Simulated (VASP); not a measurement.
ZnS, 8 atoms in the cell. It takes space group P3m1 (No. 156, trigonal). The conventional cell has a = 3.811 Å, b = 3.811 Å, c = 13.468 Å, α = 90.00°, β = 90.00°, γ = 120.00°. Within 3.1 Å of Zn (site symmetry 3m) lie 3 S at 2.31 Å. Within 3.1 Å of Zn (site symmetry 3m) lie 4 S at 2.31 to 2.40 Å. Zn (site symmetry 3m) has 4 S at 2.31 to 2.40 Å within 3.1 Å. Zn (site symmetry 3m) has 4 S at 2.31 to 2.40 Å within 3.1 Å. Within 3.1 Å of S (site symmetry 3m) lie 3 Zn at 2.31 Å. Within 3.1 Å of S (site symmetry 3m) lie 4 Zn at 2.31 to 2.40 Å. S (site symmetry 3m) has 4 Zn at 2.31 to 2.40 Å within 3.1 Å. Within 3.1 Å of S (site symmetry 3m) lie 4 Zn at 2.31 to 2.40 Å.  This cell differs from its parent crystal: the distance across one plane changed.

| Quantity | Value |
| --- | --- |
| Program | VASP 6.6.1 |
| Task | single point |
| Functional | r2SCAN |
| Potentials or basis | VASP PAW PBE potentials, release 64 (Zn, S) |
| Cutoff | 520 eV |
| k mesh | 7 × 7 × 2 |
| Occupations | gaussian, width 0.05 eV |
| Spin | no spin polarisation |
| Dipole correction | no |
| Further INCAR settings | ALGO = Normal; EDIFF = 1e-07; NBANDS = 46 |

Potentials or basis: VASP PAW PBE potentials, release 64 (Zn, S).

Run with:

```console
$ cat potpaw_PBE.64/Zn/POTCAR potpaw_PBE.64/S/POTCAR > POTCAR
$ cp INCAR.step1 INCAR
$ mpirun -np 1 vasp_std > vasp.out
$ cp INCAR.step2 INCAR
$ mpirun -np 1 vasp_std > vasp.out
```

Hardware: 1 thread of Intel(R) Xeon(R) Platinum 8559C (Emerald Rapids), on a shared host.

Q: How long does it take, and how much memory?

A: Run time: 5.8 min on 1 thread of Intel(R) Xeon(R) Platinum 8559C (Emerald Rapids), with other jobs on the host, peak memory 0.34 GiB. Counts: k points 16.
